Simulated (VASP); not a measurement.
Wanted: the native input for a VASP 6.6.1 run.

```
Task                   : single point
Functional             : LDA
Potentials or basis    : VASP PAW LDA potentials, release 64 (Zr_sv, Ge_d, Se)
Cutoff                 : 500 eV
k mesh                 : 8 × 8 × 4
Occupations            : methfessel-paxton, width 0.1 eV
Spin                   : no spin polarisation
Dipole correction      : no
Further INCAR settings : ALGO = Normal; EDIFF = 1e-06; NBANDS = 41
```

The structure of ZrGeSe lies in POSCAR:

```
ZrGeSe
1.0
    3.6900000000      0.0000000000      0.0000000000
    0.0000000000      3.6900000000      0.0000000000
    0.0000000000      0.0000000000      8.2400000000
Zr Ge Se
2 2 2
Direct
    1.0000000000      0.5000000000      0.2680000000
    0.5000000000      0.0000000000      0.7320000000
    1.0000000000      0.0000000000      0.0000000000
    0.5000000000      0.5000000000      0.0000000000
    1.0000000000      0.5000000000      0.6180000000
    0.5000000000      0.0000000000      0.3820000000
```

One way to write it, as run:

INCAR

```
PREC = Accurate
ENCUT = 500
EDIFF = 1E-6
ISMEAR = 1
SIGMA = 0.1
LREAL = F
LASPH = T
NELM = 120
ALGO = Normal
ISIF = 2
LWAVE = F
LCHARG = F
NBANDS = 41
GGA_COMPAT = F
```

KPOINTS

```
Automatic mesh
0
Gamma
  8 8 4
```

Potentials or basis: VASP PAW LDA potentials, release 64 (Zr_sv, Ge_d, Se).

Command:

```bash
$ cat potpaw_LDA.64/Zr_sv/POTCAR potpaw_LDA.64/Ge_d/POTCAR potpaw_LDA.64/Se/POTCAR > POTCAR
$ mpirun -np 1 vasp_std > vasp.out
```

Results of the run:

| Property | Result |
| --- | --- |
| Pressure | -2.8 GPa |
| Largest force | 0.517 eV/Å |
| Band gap on the k mesh | zero (bands 32 and 33 overlap by 0.76 eV) |

Wall time 2.7 min on 1 thread of Intel(R) Xeon(R) Platinum 8259CL CPU @ 2.50GHz (Skylake/Cascade Lake) (shared host), peak memory 0.29 GiB.
